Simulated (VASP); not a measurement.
# WSe2 (P6_3/mmc) in VASP: elastic constants with PBEsol

Aim: the elastic constants of WSe2 with PBEsol.

Everything below comes from runs of VASP 6.6.1. Logs are shortened: lines on timing, memory, paths and dates and some standing lists are left out, and cuts for length are marked.

## Step 1: The cell of the first run

Symmetry: P6_3/mmc, No. 194, hexagonal system. Conventional cell: a = 3.271 Å, b = 3.271 Å, c = 13.222 Å, α = 90.00°, β = 90.00°, γ = 120.00°. Within 3.3 Å of W (site symmetry -6m2) lie 6 Se at 2.52 Å and 6 W at 3.27 Å. Within 3.4 Å of Se (site symmetry 3m) lie 3 W at 2.52 Å and 7 Se at 3.27 to 3.35 Å.

## Step 2: Elastic constants, PBEsol

File INCAR:

```
  PREC = Accurate
  ENCUT = 600
  EDIFF = 1E-8
  ISMEAR = 0
  SIGMA = 0.01
  LREAL = F
  LASPH = T
  NELM = 80
  ALGO = Normal
  ISIF = 3
  LWAVE = F
  LCHARG = T
  GGA = PS
  NBANDS = 35
  IBRION = 6
  NFREE = 2
  POTIM = 0.015
  NSW = 1
```

File KPOINTS:

```
Automatic mesh
0
Gamma
  6 6 2
```

File POSCAR:

```
WSe2
1.0
    3.2711600194      0.0000000000      0.0000000000
   -1.6355800097      2.8329076767      0.0000000000
    0.0000000000      0.0000000000     13.2224045593
W Se
2 4
Direct
    0.3333333333      0.6666666667      0.2500000000
    0.6666666667      0.3333333333      0.7500000000
    0.3333333333      0.6666666667      0.6233844130
    0.6666666667      0.3333333333      0.1233844130
    0.3333333333      0.6666666667      0.8766155870
    0.6666666667      0.3333333333      0.3766155870
```

Potentials or basis: VASP PAW PBE potentials, release 64 (W_sv, Se).

Command:

```console
cat potpaw_PBE.64/W_sv/POTCAR potpaw_PBE.64/Se/POTCAR > POTCAR
mpirun -np 1 vasp_std > vasp.out
```

OUTCAR:

```text
PREC = Accurate
   ENCUT = 600
   EDIFF = 1E-8
   ISMEAR = 0
   LREAL = F
   LASPH = T
   NELM = 80
   ISIF = 3
   GGA = PS
   IBRION = 6
   NFREE = 2
   POTIM = 0.015
   NSW = 1

 ion  position               nearest neighbor table
   1  0.333  0.667  0.250-   4 2.52   6 2.52   4 2.52   6 2.52   4 2.52   6 2.52
   2  0.667  0.333  0.750-   3 2.52   5 2.52   3 2.52   5 2.52   3 2.52   5 2.52
   3  0.333  0.667  0.623-   2 2.52   2 2.52   2 2.52
   4  0.667  0.333  0.123-   1 2.52   1 2.52   1 2.52
   5  0.333  0.667  0.877-   2 2.52   2 2.52   2 2.52
   6  0.667  0.333  0.377-   1 2.52   1 2.52   1 2.52

  LATTYP: Found a hexagonal cell.
 ALAT       =     3.2711600194
 C/A-ratio  =     4.0421148708

  Lattice vectors:

 A1 = (   3.2711600194,   0.0000000000,   0.0000000000)
 A2 = (  -1.6355800097,   2.8329076767,   0.0000000000)
 A3 = (   0.0000000000,   0.0000000000,  13.2224045593)

Analysis of symmetry for initial positions (statically):
=====================================================================
 Subroutine PRICEL returns:
 Original cell was already a primitive cell.

 Routine SETGRP: Setting up the symmetry group for a
 hexagonal supercell.

 Subroutine GETGRP returns: Found 24 space group operations
 (whereof 12 operations were pure point group operations)
 out of a pool of 24 trial point group operations.

The static configuration has the point symmetry D_3d.
 The point group associated with its full space group is D_6h.

Analysis of symmetry for dynamics (positions and initial velocities):
=====================================================================
 Subroutine PRICEL returns:
 Original cell was already a primitive cell.

 Routine SETGRP: Setting up the symmetry group for a
 hexagonal supercell.

 Subroutine GETGRP returns: Found 24 space group operations
 (whereof 12 operations were pure point group operations)
 out of a pool of 24 trial point group operations.

The dynamic configuration has the point symmetry D_3d.
 The point group associated with its full space group is D_6h.

[... 357 lines left out ...]
 E-fermi :   6.0935     XC(G=0): -10.8379

 val. band max:        5.9410701841   @ k =   0.0000   0.0000   0.0000
 cond. band min:       6.9761567758   @ k =   0.1667   0.1667   0.0000
 fundamental gap:      1.0350865917
 Fermi energy:         6.0934796171

 k-point     1 :       0.0000    0.0000    0.0000
  band No.  band energies     occupation
      1     -68.2243      2.00000
      2     -68.2228      2.00000
      3     -32.4922      2.00000
      4     -32.4876      2.00000
      5     -32.3386      2.00000
      6     -32.3386      2.00000
[... 554 lines left out ...]
  FREE ENERGIE OF THE ION-ELECTRON SYSTEM (eV)
  ---------------------------------------------------
  free  energy   TOTEN  =       -46.5469643792 eV

  energy  without entropy=      -46.5469643792  energy(sigma->0) =      -46.54696438

 INTERNAL STRAIN TENSORS FROM STRAINED CELLS
 ============================================

 INTERNAL STRAIN TENSOR FOR ION    1 for displacements in x,y,z  (eV/Angst):
          X           Y           Z          XY          YZ          ZX
  --------------------------------------------------------------------------------
  x    -0.00000     0.00000     0.00000    -7.52672     0.00000     0.00000
  y    -7.53349     7.54245     0.00000     0.00011     0.00009    -0.00004
  z    -0.00000     0.00000    -0.00000    -0.00000    -0.00185    -0.00000

 INTERNAL STRAIN TENSORS FROM DISPLACED ATOMS
 ============================================

 INTERNAL STRAIN TENSOR FOR ION    1 for displacements in x,y,z  (eV/Angst):
          X           Y           Z          XY          YZ          ZX
  --------------------------------------------------------------------------------
  x     0.00000     0.00000     0.00000    -7.52742     0.00000     0.00000
  y    -7.52742     7.52742     0.00000     0.00000     0.00000     0.00000
  z    -0.00000    -0.00000     0.00000     0.00000     0.00000     0.00000

 INTERNAL STRAIN TENSOR FOR ION    6 for displacements in x,y,z  (eV/Angst):
          X           Y           Z          XY          YZ          ZX
  --------------------------------------------------------------------------------
  x     0.00000     0.00000     0.00000     3.82217     0.00000   -14.24430
  y     3.82217    -3.82217     0.00000     0.00000   -14.24431     0.00000
  z   -11.13184   -11.13184   -29.24633     0.00000     0.00000    -0.00000

 Eigenvectors and eigenvalues of the dynamical matrix
 ----------------------------------------------------

   1 f  =    9.213674 THz    57.891223 2PiTHz  307.335092 cm-1    38.104678 meV
             X         Y         Z           dx          dy          dz
     -0.000000  1.888605  3.305601    -0.000000   -0.000000   -0.479741
      1.635580  0.944303  9.916803     0.000000    0.000000    0.479741
     -0.000000  1.888605  8.242641    -0.000000   -0.000000   -0.367321
      1.635580  0.944303  1.631439     0.000000    0.000000    0.367321
     -0.000000  1.888605 11.590966     0.000000   -0.000000   -0.367321
      1.635580  0.944303  4.979764     0.000000    0.000000    0.367321
[... 145 lines left out ...]
  18 f/i=    0.000434 THz     0.002730 2PiTHz    0.014493 cm-1     0.001797 meV
             X         Y         Z           dx          dy          dz
     -0.000000  1.888605  3.305601     0.000000   -0.000000   -0.518598
      1.635580  0.944303  9.916803     0.000000   -0.000000   -0.518598
     -0.000000  1.888605  8.242641     0.000000   -0.000000   -0.339894
      1.635580  0.944303  1.631439     0.000000   -0.000000   -0.339894
     -0.000000  1.888605 11.590966     0.000000   -0.000000   -0.339894
      1.635580  0.944303  4.979764     0.000000   -0.000000   -0.339894

--------------------------------------------------------------------------------------------------------

 ELASTIC MODULI CONTR FROM IONIC RELAXATION (kBar)
 Direction    XX          YY          ZZ          XY          YZ          ZX
 --------------------------------------------------------------------------------
 XX        -438.9898   -278.3927   -942.3784      0.0000     -0.0000     -0.0000
 YY        -278.3927   -438.9898   -942.3784     -0.0000     -0.0000      0.0000
 ZZ        -942.3784   -942.3784  -2475.8815      0.0000     -0.0000      0.0000
 XY           0.0000     -0.0000      0.0000    -80.2986     -0.0000      0.0000
 YZ          -0.0000     -0.0000     -0.0000     -0.0000  -1202.9620      0.0000
 ZX          -0.0000      0.0000      0.0000      0.0000      0.0000  -1202.9599
 --------------------------------------------------------------------------------

 TOTAL ELASTIC MODULI (kBar)
 Direction    XX          YY          ZZ          XY          YZ          ZX
 --------------------------------------------------------------------------------
 XX        1976.4705    367.7365     60.8588      0.0000     -0.0000     -0.0000
 YY         367.7365   1976.4705     60.8588     -0.0000     -0.0000      0.0000
 ZZ          60.8588     60.8588    269.8716      0.0000     -0.0000      0.0000
 XY           0.0000     -0.0000      0.0000    804.3670     -0.0000      0.0000
 YZ          -0.0000     -0.0000     -0.0000     -0.0000    130.3829      0.0000
 ZX          -0.0000      0.0000      0.0000      0.0000      0.0000    130.3841
 --------------------------------------------------------------------------------
```

It took 26 min on 1 thread of Oxide Virtual Turin-like, shared host; peak memory 0.47 GiB.

Results:

```
Voigt bulk modulus                                      : 58 GPa
Highest phonon frequency at Γ, LO-TO splitting left out : 307 cm⁻¹
```

Phonon frequencies in cm⁻¹ (negative: imaginary):
```csv
q point,frequencies
"(0.000, 0.000, 0.000)",0 0 0 19 19 27 173 173 174 174 246 246 246 246 248 249 306 307
```

Elastic tensor in Voigt notation (GPa, in the Cartesian axes of the cell as first typed):
```
198  37   7   0   0   0
 37 198   7   0   0   0
  7   7  27   0   0   0
  0   0   0  13   0   0
  0   0   0   0  13   0
  0   0   0   0   0  80
```

Clamped-ion elastic tensor (GPa):
```
242  65 101   0   0   0
 65 242 101   0   0   0
101 101 275   0   0   0
  0   0   0 133   0   0
  0   0   0   0 133   0
  0   0   0   0   0  88
```

On the elastic constants: the cell is under a pressure of 0.44 GPa, the mean of the first three numbers on OUTCAR's first "in kB" line. By convention, VASP's IBRION = 6 tables give the curvature of the energy in logarithmic strain, while the moduli and stability follow from the slopes of stress against strain. In a stressed cell the two differ by the pressure in the nine constants of the upper-left block (C11, C12, …, C33). So 0.44 GPa was added to those nine, and the others, such as C44, are unchanged. The table in the OUTCAR excerpt is as VASP printed it.

Caveat: the k points lie up to 0.37 Å⁻¹ apart; the PAW data sets were made with another functional, which shifts forces and pressure a little; spin-orbit coupling is left out, which moves the levels of the heavy elements; this functional lacks dispersion, which binds layers or chains, so the pressure and a relaxed spacing across them are unreliable.
